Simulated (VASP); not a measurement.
Runs of VASP 6.6.1 on BeS. Symmetry: Fm-3m, No. 225, cubic system. Conventional cell: a = 4.635 Å, b = 4.635 Å, c = 4.635 Å, α = 90.00°, β = 90.00°, γ = 90.00°. Within 3.1 Å of Be (site symmetry m-3m) lie 6 S at 2.32 Å. Within 3.1 Å of S (site symmetry m-3m) lie 6 Be at 2.32 Å. 

| task | level | potentials or basis | k mesh | cutoff (eV) | GW scheme | GW iterations | cutoff of the response function | frequency points | empty bands | gap on the mesh (eV) | pressure (GPa) |
| --- | --- | --- | --- | --- | --- | --- | --- | --- | --- | --- | --- |
| single point | PBE | VASP PAW PBE potentials, release 64 (Be, S) | 10 × 10 × 10 | 600 | - | - | - | - | - | (b) | -0.4 |
| single point | LDA | VASP PAW LDA potentials, release 64 (Be, S) | 6 × 6 × 6 | 600 | - | - | - | - | - | 0.96 | (c) |
| single point | PBE | VASP PAW PBE potentials, release 64 (Be, S) | 6 × 6 × 6 | 600 | - | - | - | - | - | 0.98 | (a) |
| single point | PBEsol | VASP PAW PBE potentials, release 64 (Be, S) | 6 × 6 × 6 | 600 | - | - | - | - | - | 0.96 | -2.8 |
| single point | PBE | VASP PAW PBE potentials, release 64 (Be, S) | 4 × 4 × 4 | 600 | - | - | - | - | - | 1.24 | 1.1 |

Alike in all rows: no spin polarisation; cell as given; smearing gaussian 0.01 eV.

Question: Fill in the values left out.

Answer: (a) -0.2; (b) 1.03; (c) -5.2.

Caveats: some runs use coarse meshes; the PAW data sets were made with another functional, which shifts forces and pressure a little (some runs).

A k mesh can miss the band edges.

Wall time of the runs with 2 atoms in the input: LDA single point, 11 s; PBEsol single point, 12 s; PBE single point (3 runs), 8.7 to 27 s each. They ran on one MPI rank of Intel Xeon 8259CL. Launch command: `mpirun -np 1 vasp_std > vasp.out`. Each time covers all that its run computed. The hosts were shared, so the times are rough.
